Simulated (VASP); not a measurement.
# CdHgSe2 (R3m) in VASP: further runs, part 2 of 2

VASP 6.6.1.

**3. Single point, LDA**

Contents of INCAR:

```
SYSTEM = CdHgSe2
ALGO = Normal
EDIFF = 1E-7
ENCUT = 520
GGA = CA
ISIF = 2
ISMEAR = -5
LASPH = .TRUE.
LCHARG = .FALSE.
LREAL = .FALSE.
LWAVE = .FALSE.
NBANDS = 26
NELM = 100
PREC = Accurate
SIGMA = 0.1
```

Contents of KPOINTS:

```
k-points
0
G
  12 12 12
  0 0 0
```

Contents of POSCAR:

```
CdHgSe2
1.0
    2.1354065969      1.2328775736      6.9591372340
   -2.1354065969      1.2328775736      6.9591372340
    0.0000000000     -2.4657551471      6.9591372340
Cd Hg Se
1 1 2
Direct
    0.5005195594      0.5005195594      0.5005195594
    0.9997806191      0.9997806191      0.9997806191
    0.8740717124      0.8740717124      0.8740717124
    0.3756281092      0.3756281092      0.3756281092
```

Potentials or basis: VASP PAW LDA potentials, release 64 (Cd, Hg, Se).

Started as:

```sh
$ cat potpaw_LDA.64/Cd/POTCAR potpaw_LDA.64/Hg/POTCAR potpaw_LDA.64/Se/POTCAR > POTCAR
$ mpirun -np 1 vasp_std > vasp.out
```

OUTCAR:

```text
SYSTEM = CdHgSe2
   EDIFF = 1E-7
   ENCUT = 520
   GGA = CA
   ISIF = 2
   ISMEAR = -5
   LASPH = .TRUE.
   LREAL = .FALSE.
   NELM = 100
   PREC = Accurate

 ion  position               nearest neighbor table
   1  0.501  0.501  0.501-   3 2.60   3 2.60   3 2.60   4 2.61
   2  1.000  1.000  1.000-   4 2.62   4 2.62   4 2.62   3 2.62
   3  0.874  0.874  0.874-   1 2.60   1 2.60   1 2.60   2 2.62
   4  0.376  0.376  0.376-   1 2.61   2 2.62   2 2.62   2 2.62

  LATTYP: Found a trigonal (rhomboedric) cell.
 ALAT       =     7.3830575974
 COS(alpha) =     0.8326912545

  Lattice vectors:

 A1 = (   2.1354065969,   1.2328775736,   6.9591372340)
 A2 = (  -2.1354065969,   1.2328775736,   6.9591372340)
 A3 = (   0.0000000000,  -2.4657551471,   6.9591372340)

Analysis of symmetry for initial positions (statically):
=====================================================================
 Subroutine PRICEL returns:
 Original cell was already a primitive cell.

 Routine SETGRP: Setting up the symmetry group for a
 trigonal (rhombohedral) supercell.

 Subroutine GETGRP returns: Found  6 space group operations
 (whereof  6 operations were pure point group operations)
 out of a pool of 12 trial point group operations.

The static configuration has the point symmetry C_3v.

Analysis of symmetry for dynamics (positions and initial velocities):
=====================================================================
 Subroutine PRICEL returns:
 Original cell was already a primitive cell.

 Routine SETGRP: Setting up the symmetry group for a
 trigonal (rhombohedral) supercell.

 Subroutine GETGRP returns: Found  6 space group operations
 (whereof  6 operations were pure point group operations)
 out of a pool of 12 trial point group operations.

The dynamic configuration has the point symmetry C_3v.

 Subroutine INISYM returns: Found  6 space group operations
 (whereof  6 operations are pure point group operations),
 and found     1 'primitive' translations

----------------------------------------------------------------------------------------

                                     Primitive cell

  volume of cell :     109.9277

  direct lattice vectors                    reciprocal lattice vectors
     2.135406597  1.232877574  6.959137234     0.234147446  0.135185091  0.047898658
    -2.135406597  1.232877574  6.959137234    -0.234147446  0.135185091  0.047898658
     0.000000000 -2.465755147  6.959137234     0.000000000 -0.270370182  0.047898658

  length of vectors
     7.383057597  7.383057597  7.383057597     0.274580255  0.274580255  0.274580255

  position of ions in fractional coordinates (direct lattice)
     0.500519559  0.500519559  0.500519559
     0.999780619  0.999780619  0.999780619
     0.874071712  0.874071712  0.874071712
     0.375628109  0.375628109  0.375628109

  ion indices of the primitive-cell ions
   primitive index   ion index
                 1           1
                 2           2
                 3           3
                 4           4

----------------------------------------------------------------------------------------

 KPOINTS: k-points

Automatic generation of k-mesh.
 Grid dimensions read from file:
 generate k-points for:   12   12   12

 Generating k-lattice:

  Cartesian coordinates                     Fractional coordinates (reciprocal lattice)
     0.019512287  0.011265424  0.003991555     0.083333333  0.000000000 -0.000000000
    -0.019512287  0.011265424  0.003991555     0.000000000  0.083333333 -0.000000000
     0.000000000 -0.022530848  0.003991555     0.000000000  0.000000000  0.083333333

  Length of vectors
     0.022881688  0.022881688  0.022881688

  Shift w.r.t. Gamma in fractional coordinates (k-lattice)
     0.000000000  0.000000000  0.000000000

 TETIRR: Found    864 inequivalent tetrahedra from    10368

 Subroutine IBZKPT returns following result:
 ===========================================

 Found    189 irreducible k-points:

 Following reciprocal coordinates:
            Coordinates               Weight
  0.000000  0.000000  0.000000      1.000000
  0.083333  0.000000  0.000000      6.000000
  0.166667  0.000000  0.000000      6.000000
  0.250000  0.000000  0.000000      6.000000
  0.333333  0.000000  0.000000      6.000000
  0.416667  0.000000  0.000000      6.000000
[... 16 lines left out ...]
  0.500000  0.166667  0.000000     12.000000
 -0.416667  0.166667  0.000000     12.000000
 [... further k-points ...]
   k-points           NKPTS =    189   k-points in BZ     NKDIM =    189   number of bands    NBANDS=     26
   number of dos      NEDOS =    301   number of ions     NIONS =      4
   total plane-waves  NPLWV = 175616
   dimension x,y,z NGX =    56 NGY =   56 NGZ =   56
   dimension x,y,z NGXF=   112 NGYF=  112 NGZF=  112
   ions per type =               1   1   2
   NGX,Y,Z   is equivalent  to a cutoff of  12.61, 12.61, 12.61 a.u.
   NGXF,Y,Z  is equivalent  to a cutoff of  25.22, 25.22, 25.22 a.u.
 SYSTEM =  CdHgSe2
   PREC   = accura    normal or accurate (medium, high low for compatibility)
   ISTART =      0    job   : 0-new  1-cont  2-samecut
   ICHARG =      2    charge: 1-file 2-atom 10-const
   ISPIN  =      1    spin polarized calculation?
   LNONCOLLINEAR =      F non collinear calculations
   LSORBIT =      F    spin-orbit coupling
   LASPH  =      T    aspherical Exc in radial PAW
   ENCUT  =  520.0 eV  38.22 Ry    6.18 a.u.  13.73 13.73 13.73*2*pi/ulx,y,z
   NELM   =    100;   NELMIN=  2; NELMDL= -5     # of ELM steps
   EDIFF  = 0.1E-06   stopping-criterion for ELM
   LREAL  =      F    real-space projection
   EDIFFG = 0.1E-05   stopping-criterion for IOM
   NSW    =      0    number of steps for IOM
   IBRION =     -1    ionic relax: 0-MD 1-quasi-New 2-CG
   NFREE  =      0    steps in history (QN), initial steepest desc. (CG)
   ISIF   =      2    stress and relaxation
   ISYM   =      2    0-nonsym 1-usesym 2-fastsym
   POTIM  = 0.5000    time-step for ionic-motion
   TEBEG  =    0.0;   TEEND  =   0.0 temperature during run
   PSTRESS=    0.0 pullay stress
   NELECT =      36.0000    total number of electrons
   NUPDOWN=      -1.0000    fix difference up-down
   EMIN   =  10.00;   EMAX   =-10.00  energy-range for DOS
   EFERMI =   0.00;   METHOD = LEGACY
   ISMEAR =    -5;   SIGMA  =   0.10  broadening in eV -4-tet -1-fermi 0-gaus
   EFERMI_NEDOS =   21; number of points for ismear=-14 and -15
   IALGO  =     38    algorithm
   IMIX   =      4    mixing-type and parameters
     AMIX     =   0.40;   BMIX     =  1.00
     AMIX_MAG =   1.60;   BMIX_MAG =  1.00
  volume/ion in A,a.u.               =      27.48       185.46
  Fermi-wavevector in a.u.,A,eV,Ry     =   1.128426  2.132417 17.324929  1.273346
  Thomas-Fermi vector in A             =   2.265116
   LORBIT       =      0    0 simple, 1 ext, 2 COOP (PROOUT), +10 PAW based schemes
   GGA     = CA    functional components
   LHFCALC =     F    Hartree Fock is set to
   AEXX    =    0.0000 exact exchange contribution
   IVDW    =     0    specifies the selected vdW correction
   LEPSILON=     F    determine dielectric tensor
   LRPA    =     F    only Hartree local field effects (RPA)
 non-spin polarized calculation
 Fermi weights with tetrahedron method with Bloechl corrections
  energy-cutoff  :      520.00
  volume of cell :      109.93
 maximum number of plane-waves:      2982
   NGX = 27   NGY = 27   NGZ = 27

 number of electron      36.0000001 magnetization

 Free energy of the ion-electron system (eV)
  ---------------------------------------------------
  ext. energy  EPLUGINS =         0.00000000
  ---------------------------------------------------
  free energy    TOTEN  =       -12.24384227 eV

  energy without entropy =      -12.24384227  energy(sigma->0) =      -12.24384227

 E-fermi :   1.4612     XC(G=0):  -9.4694

 val. band max:        1.4612818263   @ k =   0.0000   0.0000   0.0000
 cond. band min:       1.4612818264   @ k =   0.0000   0.0000   0.0000
 fundamental gap:      0.0000000001
 Fermi energy:         1.4611625070

 k-point     1 :       0.0000    0.0000    0.0000
  band No.  band energies     occupation
      1     -11.8123      2.00000
      2     -11.3321      2.00000
      3      -6.8388      2.00000
      4      -6.8388      2.00000
      5      -6.6431      2.00000
      6      -6.4886      2.00000
[... 18 lines left out ...]
     25       7.6385      0.00000
     26       8.4859      0.00000
[... 644 lines left out ...]
      4      -6.6451      2.00000
      5      -6.5432      2.00000
      6      -6.4702      2.00000
[... 18 lines left out ...]
     25       9.4535      0.00000
     26       9.9817      0.00000

 [... further k-points ...]
[... 5 lines left out ...]
  --------------------------------------------------------------------------------------
  -------------------------------------------------------------------------------------
  Total        0.3540443      0.3540443      0.3275480      0.0000000      0.0000000     -0.0000000
  in kB        5.1601338      5.1601338      4.7739549      0.0000000      0.0000000     -0.0000000
  external PRESSURE =       5.0314075 kB  Pullay stress =       0.0000000 kB

 VOLUME and BASIS-vectors are now :
 -----------------------------------------------------------------------------
  energy-cutoff  :      520.00
  volume of cell :      109.93
      direct lattice vectors                 reciprocal lattice vectors
     2.135406597  1.232877574  6.959137234     0.234147446  0.135185091  0.047898658
    -2.135406597  1.232877574  6.959137234    -0.234147446  0.135185091  0.047898658
     0.000000000 -2.465755147  6.959137234     0.000000000 -0.270370182  0.047898658

 POSITION                                       TOTAL-FORCE (eV/Angst)
 -----------------------------------------------------------------------------------
      0.00000      0.00000     10.44955         0.000000     -0.000000     -0.004488
      0.00000      0.00000     20.87283         0.000000      0.000000      0.001749
      0.00000      0.00000     18.24835         0.000000     -0.000000     -0.011852
      0.00000      0.00000      7.84214         0.000000      0.000000      0.014591
 -----------------------------------------------------------------------------------
    total drift:                               -0.000000      0.000000     -0.000426

  FREE ENERGIE OF THE ION-ELECTRON SYSTEM (eV)
  ---------------------------------------------------
  free  energy   TOTEN  =       -12.2438422719 eV

  energy  without entropy=      -12.2438422719  energy(sigma->0) =      -12.24384227
```

stdout:

```text
POSCAR found type information on POSCAR CdHgSe
 POSCAR found :  3 types and       4 ions
 scaLAPACK will be used
 LDA part: xc-table for (Slater(with rela. corr.)+CA(PZ))
 , standard interpolation
 POSCAR, INCAR and KPOINTS ok, starting setup
 FFT: planning ... GRIDC
 FFT: planning ... GRID_SOFT
 FFT: planning ... GRID
 WAVECAR not read
 entering main loop
```

Run time: 10 min. Hardware: 1 thread of Intel Xeon 6975P-C (Granite Rapids), shared host; peak memory 0.76 GiB.

Results:

```yaml
Free_energy: -12.2438 eV
Pressure: 0.5 GPa
Largest_force: 0.015 eV/Å
Band_gap_on_the_k_mesh: zero (filled and empty bands touch)
```

Forces on the atoms (eV/Å):
```
Cd   0.000  0.000 -0.004
Hg   0.000  0.000  0.002
Se   0.000  0.000 -0.012
Se   0.000  0.000  0.015
```

Caveat: spin-orbit coupling is left out, which moves the levels of the heavy elements; tetrahedron occupations give inexact forces and stress in metals.
